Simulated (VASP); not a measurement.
**InP: single point with PBE**

The system is InP.

```
In P
1.0
     0.00000    2.98003    2.93533
     2.98003    0.00000    2.93533
     2.98003    2.98003    0.00000
In P
1 1
Direct
  0.00000 0.00000 0.00000
  0.75000 0.75000 0.75000
```

```
Program                : VASP 6.6.1
Task                   : single point
Functional             : PBE
Potentials or basis    : VASP PAW PBE potentials, release 64 (In_d, P)
Cutoff                 : 500 eV
k mesh                 : 12 × 12 × 12
Occupations            : gaussian, width 0.05 eV
Spin                   : no spin polarisation
Dipole correction      : no
Further INCAR settings : ALGO = Normal; EDIFF = 1e-06; NBANDS = 16
```

```
Pressure               : 0.9 GPa
Band gap on the k mesh : 0.47 eV
```

Stress tensor (GPa, compression positive):
```
0.66 0.00 0.00
0.00 0.66 0.00
0.00 0.00 1.26
```

Levels at points of the mesh, in eV from the valence-band top:
```csv
k point,band 6,band 7,band 8,band 9,band 10,band 11,band 12,band 13
"(0.00, 0.00, 0.00)",-11.33,-0.07,-0.07,0.00,0.47,4.03,4.06,4.06
"(0.50, 0.00, 0.00)",-9.72,-5.59,-1.01,-0.92,1.37,4.71,4.82,6.98
"(0.50, 0.50, 0.00)",-9.07,-5.58,-2.30,-2.30,1.73,2.13,9.04,9.31
"(0.50, 0.00, 0.50)",-9.12,-5.67,-2.22,-2.22,1.80,2.27,8.90,9.27
```

Wall time 110 s on 1 thread of AMD EPYC 7R13 Processor (Zen 3) (shared host), peak memory 0.23 GiB.

Caveat: semilocal functionals underestimate gaps, and a narrow one can read as zero; spin-orbit coupling is left out, which moves the levels of the heavy elements. PBE gaps usually lie below the measured ones, often by a third to a half.
